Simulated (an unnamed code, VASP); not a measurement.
Two plane-wave programs on Al3Cu

File INCAR:

```
PREC = Accurate
ENCUT = 520
EDIFF = 1E-6
ISMEAR = 0
SIGMA = 0.15
LREAL = False
LASPH = True
NELM = 60
ALGO = Fast
ISIF = 2
LWAVE = False
LCHARG = False
NBANDS = 18
```

File KPOINTS:

```
regular mesh
0
Gamma
  12 12 12
```

The input POSCAR:

```
Al3Cu
1.0
    3.7093534386      0.0000000000      0.0000000000
    0.0000000000      3.7093534386      0.0000000000
    0.0000000000      0.0000000000      3.9411880286
Al Cu
3 1
Direct
    0.0000000000      0.5000000000      0.5000000000
    0.5000000000      0.0000000000      0.5000000000
    0.5000000000      0.5000000000      0.0000000000
    0.0000000000      0.0000000000      0.0000000000
```

Input for the unnamed code:

```yaml
crystal:
  lattice:
    - [3.7093534386, 0.0, 0.0]
    - [0.0, 3.7093534386, 0.0]
    - [0.0, 0.0, 3.9411880286]
  atoms:
    - { symbol: Al, position: [0.0, 0.5, 0.5] }
    - { symbol: Al, position: [0.5, 0.0, 0.5] }
    - { symbol: Al, position: [0.5, 0.5, 0.0] }
    - { symbol: Cu, position: [0.0, 0.0, 0.0] }
basis:
  ecutwfc: 520.0
kpoints:
  mp_grid: { grid: [12, 12, 12] }
hamiltonian:
  xc: lda
  pseudopotentials: { kind: paw, paw: { folder: soft_1 } }
scf:
  occupations: { method: gaussian, width: 0.15 }
output:
  forces: true
  stress: true
  eigenvalues: true
```

Alike in both runs: task single point; functional LDA; k mesh 12 × 12 × 12; occupations gaussian, width 0.15 eV; no spin polarisation.

|  | VASP | unnamed code |
| --- | --- | --- |
| version | VASP 6.6.1 | unnamed code |
| potentials or method | VASP PAW LDA potentials, release 64 (Al, Cu), cutoff 520 eV | scalar-relativistic, plane waves, PAW |
| valence electrons in the cell | 20 | 28 |

VASP gave:

* gap on the k mesh at the Fermi level (eV): none
* pressure (GPa): 7.1
* traceless stress, the component that is largest in VASP (GPa): -5.52

Q: Which values does the unnamed code return?

A: gap on the k mesh at the Fermi level (eV): none; pressure (GPa): 6.7; traceless stress, the component that is largest in VASP (GPa): -5.49.

LDA's correlation is that of Perdew and Zunger in VASP and of Perdew and Wang (1992) in the unnamed code. A gap of «none» marks a metal or a gap that the smearing closes. VASP's potentials hold 20 valence electrons a cell and the unnamed code's 28, so a difference there can come from the potentials and not from the codes.

How long it took:

|  | unnamed code | VASP |
| --- | --- | --- |
| wall time | 16 s | not given |
| run on | 2 threads | 1 core |
| processor | Arm Neoverse N1 | Intel Xeon 6975P-C (Granite Rapids) |
| launch command | `dft run input.yaml --threads 2 --pin off --max-ram 4096MiB --backend cpu --events-out ev --progress --plain --runs-dir out` | `mpirun -np 1 vasp_std > vasp.out` |

Each time is that of a single run on a shared host, so it is rough. A run may also have computed things that aren't shown. The unnamed code was a development build. These times show the scale of the cost.
